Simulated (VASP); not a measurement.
# Zn in VASP: single point with PBEsol

Aim: the single point of Zn with PBEsol.

Everything below comes from runs of VASP 6.6.1. Logs are shortened: lines on timing, memory, paths and dates and some standing lists are left out, and cuts for length are marked.

**1. The cell of the first run**

The cell holds a sublattice, 1 atom: a = 5.707 Å, b = 5.707 Å, c = 5.707 Å, α = 149.30°, β = 149.30°, γ = 43.96°.

**2. Single point, PBEsol**

File INCAR:

```
ALGO = Normal ; EDIFF = 1E-6
ENCUT = 400 ; GGA = PS
GGA_COMPAT = False ; ISIF = 2
ISMEAR = 0 ; LASPH = True
LCHARG = False ; LREAL = False
LWAVE = False ; NBANDS = 12
NELM = 120 ; PREC = Accurate
SIGMA = 0.1
```

File KPOINTS:

```
k-points
0
Gamma
  16 16 16
```

File POSCAR:

```
Zn
1.0
   -1.5105126600      1.5105126600      5.2921710000
    1.5105126600     -1.5105126600      5.2921710000
    1.5105126600      1.5105126600     -5.2921710000
Zn
1
Direct
    0.0000000000      0.0000000000      0.0000000000
```

Potentials or basis: VASP PAW PBE potentials, release 64 (Zn).

Run with:

```
> cat potpaw_PBE.64/Zn/POTCAR > POTCAR
> mpirun -np 1 vasp_std > vasp.out
```

OUTCAR:

```text
EDIFF = 1E-6
   ENCUT = 400
   GGA = PS
   ISIF = 2
   ISMEAR = 0
   LASPH = True
   LREAL = False
   NELM = 120
   PREC = Accurate

 ion  position               nearest neighbor table
   1  0.000  0.000  0.000-

  LATTYP: Found a body centered tetragonal cell.
 ALAT       =     3.0210253200
 C/A-ratio  =     3.5035595134

  Lattice vectors:

 A1 = (  -1.5105126600,   1.5105126600,   5.2921710000)
 A2 = (   1.5105126600,  -1.5105126600,   5.2921710000)
 A3 = (   1.5105126600,   1.5105126600,  -5.2921710000)

Analysis of symmetry for initial positions (statically):
=====================================================================
 Subroutine PRICEL returns:
 Original cell was already a primitive cell.

 Routine SETGRP: Setting up the symmetry group for a
 body centered tetragonal supercell.

 Subroutine GETGRP returns: Found 16 space group operations
 (whereof 16 operations were pure point group operations)
 out of a pool of 16 trial point group operations.

The static configuration has the point symmetry D_4h.

Analysis of symmetry for dynamics (positions and initial velocities):
=====================================================================
 Subroutine PRICEL returns:
 Original cell was already a primitive cell.

 Routine SETGRP: Setting up the symmetry group for a
 body centered tetragonal supercell.

 Subroutine GETGRP returns: Found 16 space group operations
 (whereof 16 operations were pure point group operations)
 out of a pool of 16 trial point group operations.

The dynamic configuration has the point symmetry D_4h.

 Subroutine INISYM returns: Found 16 space group operations
 (whereof 16 operations are pure point group operations),
 and found     1 'primitive' translations

----------------------------------------------------------------------------------------

                                     Primitive cell

  volume of cell :      48.2995

  direct lattice vectors                    reciprocal lattice vectors
    -1.510512660  1.510512660  5.292171000     0.000000000  0.331013445  0.094479184
     1.510512660 -1.510512660  5.292171000     0.331013445  0.000000000  0.094479184
     1.510512660  1.510512660 -5.292171000     0.331013445  0.331013445  0.000000000

  length of vectors
     5.707045723  5.707045723  5.707045723     0.344232795  0.344232795  0.468123704

  position of ions in fractional coordinates (direct lattice)
     0.000000000  0.000000000  0.000000000

  ion indices of the primitive-cell ions
   primitive index   ion index
[... 82 lines left out ...]
   TEBEG  =    0.0;   TEEND  =   0.0 temperature during run
   PSTRESS=    0.0 pullay stress
   NELECT =      12.0000    total number of electrons
   NUPDOWN=      -1.0000    fix difference up-down
   EMIN   =  10.00;   EMAX   =-10.00  energy-range for DOS
   EFERMI =   0.00;   METHOD = LEGACY
   ISMEAR =     0;   SIGMA  =   0.10  broadening in eV -4-tet -1-fermi 0-gaus
   EFERMI_NEDOS =   21; number of points for ismear=-14 and -15
   IALGO  =     38    algorithm
   IMIX   =      4    mixing-type and parameters
     AMIX     =   0.40;   BMIX     =  1.00
     AMIX_MAG =   1.60;   BMIX_MAG =  1.00
  volume/ion in A,a.u.               =      48.30       325.94
  Fermi-wavevector in a.u.,A,eV,Ry     =   1.029171  1.944852 14.411206  1.059194
  Thomas-Fermi vector in A             =   2.163205
   LORBIT       =      0    0 simple, 1 ext, 2 COOP (PROOUT), +10 PAW based schemes
   GGA     = PS    functional components
   LHFCALC =     F    Hartree Fock is set to
   AEXX    =    0.0000 exact exchange contribution
   IVDW    =     0    specifies the selected vdW correction
   LEPSILON=     F    determine dielectric tensor
   LRPA    =     F    only Hartree local field effects (RPA)
 non-spin polarized calculation
 Gauss-broadening in eV      SIGMA  =   0.10
  energy-cutoff  :      400.00
  volume of cell :       48.30
 maximum number of plane-waves:       890
 NGX is ok and might be reduce to    40

 number of electron      12.0000009 magnetization

 Free energy of the ion-electron system (eV)
  ---------------------------------------------------
  ext. energy  EPLUGINS =         0.00000000
  ---------------------------------------------------
  free energy    TOTEN  =        -0.47991866 eV

  energy without entropy =       -0.47826568  energy(sigma->0) =       -0.47909217

 E-fermi :  -1.5025     XC(G=0):  -6.1722

 val. band max:       -1.5233473555   @ k =  -0.3125  -0.3750   0.3125
 cond. band min:      -1.4974892165   @ k =  -0.4375   0.5000   0.3750
 fundamental gap:      0.0258581390
 Fermi energy:        -1.5025290263

 k-point     1 :       0.0000    0.0000    0.0000
  band No.  band energies     occupation
      1      -8.5701      2.00000
      2      -8.5366      2.00000
      3      -8.1927      2.00000
      4      -8.1927      2.00000
      5      -8.0676      2.00000
      6      -6.9103      2.00000
      7      -0.2405      0.00000
      8       2.3930      0.00000
      9       8.8048      0.00000
     10       8.8048      0.00000
     11      11.6706      0.00000
     12      12.6998      0.00000
[... 331 lines left out ...]
 k-point    24 :      -0.0625    0.0625    0.0000
  band No.  band energies     occupation
      1      -8.5509      2.00000
      2      -8.5114      2.00000
      3      -8.2023      2.00000
      4      -8.1990      2.00000
      5      -8.0791      2.00000
      6      -6.7986      2.00000
      7      -0.1037      0.00000
      8       2.5154      0.00000
      9       7.8034      0.00000
     10       8.0678      0.00000
     11      12.8926      0.00000
     12      12.9583      0.00000

 [... further k-points ...]

------------------------ aborting loop because EDIFF is reached ----------------------------------------

  FORCE on cell =-STRESS in cart. coord.  units (eV):
  Direction    XX          YY          ZZ          XY          YZ          ZX
  --------------------------------------------------------------------------------------
  -------------------------------------------------------------------------------------
  Total       -1.2822181     -1.2822181     -0.1625260      0.0000000      0.0000000      0.0000000
  in kB      -42.5333796    -42.5333796     -5.3912655      0.0000000      0.0000000      0.0000000
  external PRESSURE =     -30.1526749 kB  Pullay stress =       0.0000000 kB

 VOLUME and BASIS-vectors are now :
 -----------------------------------------------------------------------------
  energy-cutoff  :      400.00
  volume of cell :       48.30
      direct lattice vectors                 reciprocal lattice vectors
    -1.510512660  1.510512660  5.292171000     0.000000000  0.331013445  0.094479184
     1.510512660 -1.510512660  5.292171000     0.331013445  0.000000000  0.094479184
     1.510512660  1.510512660 -5.292171000     0.331013445  0.331013445  0.000000000

 POSITION                                       TOTAL-FORCE (eV/Angst)
 -----------------------------------------------------------------------------------
      0.00000      0.00000      0.00000         0.000000      0.000000     -0.000000
 -----------------------------------------------------------------------------------
    total drift:                                0.000000      0.000000     -0.000000

  FREE ENERGIE OF THE ION-ELECTRON SYSTEM (eV)
  ---------------------------------------------------
  free  energy   TOTEN  =        -0.4799186577 eV

  energy  without entropy=       -0.4782656812  energy(sigma->0) =       -0.47909217
```

stdout:

```text
POSCAR found type information on POSCAR Zn
 POSCAR found :  1 types and       1 ions
 scaLAPACK will be used
 -----------------------------------------------------------------------------
|                                                                             |
|                                                                             |
|     You enforced a specific xc type in the INCAR file but a different       |
|     I HOPE YOU KNOW WHAT YOU ARE DOING!                                     |
|                                                                             |
 -----------------------------------------------------------------------------

 LDA part: xc-table for (Slater+PW92), standard interpolation
 POSCAR, INCAR and KPOINTS ok, starting setup
 FFT: planning ... GRIDC
 FFT: planning ... GRID_SOFT
 FFT: planning ... GRID
 WAVECAR not read
 entering main loop
```

It took 6.3 min on 1 thread of Intel Xeon 8481C, shared host; peak memory 0.32 GiB.

What came out:

```yaml
Free_energy: -0.4799 eV
Pressure: -3.0 GPa
Band_gap_on_the_k_mesh: zero (bands 6 and 7 overlap by 2.29 eV)
```

Levels at points of the mesh, in eV from the Fermi level:
| k point | band 4 | band 5 | band 6 | band 7 | band 8 | band 9 |
| --- | --- | --- | --- | --- | --- | --- |
| (0.00, 0.00, 0.00) | -6.69 | -6.57 | -5.41 | 1.26 | 3.90 | 10.31 |
| (0.50, 0.00, 0.00) | -6.67 | -6.66 | -1.77 | -0.37 | 3.53 | 5.81 |
| (0.50, 0.50, 0.00) | -6.70 | -6.43 | 1.92 | 2.42 | 2.56 | 6.43 |
| (0.50, 0.50, 0.50) | -6.69 | -6.56 | -5.22 | -0.35 | 8.57 | 9.94 |

Caveat: the PAW data sets were made with another functional, which shifts forces and pressure a little.

The gap in the log of VASP goes by the Fermi energy; the results here count the filled bands.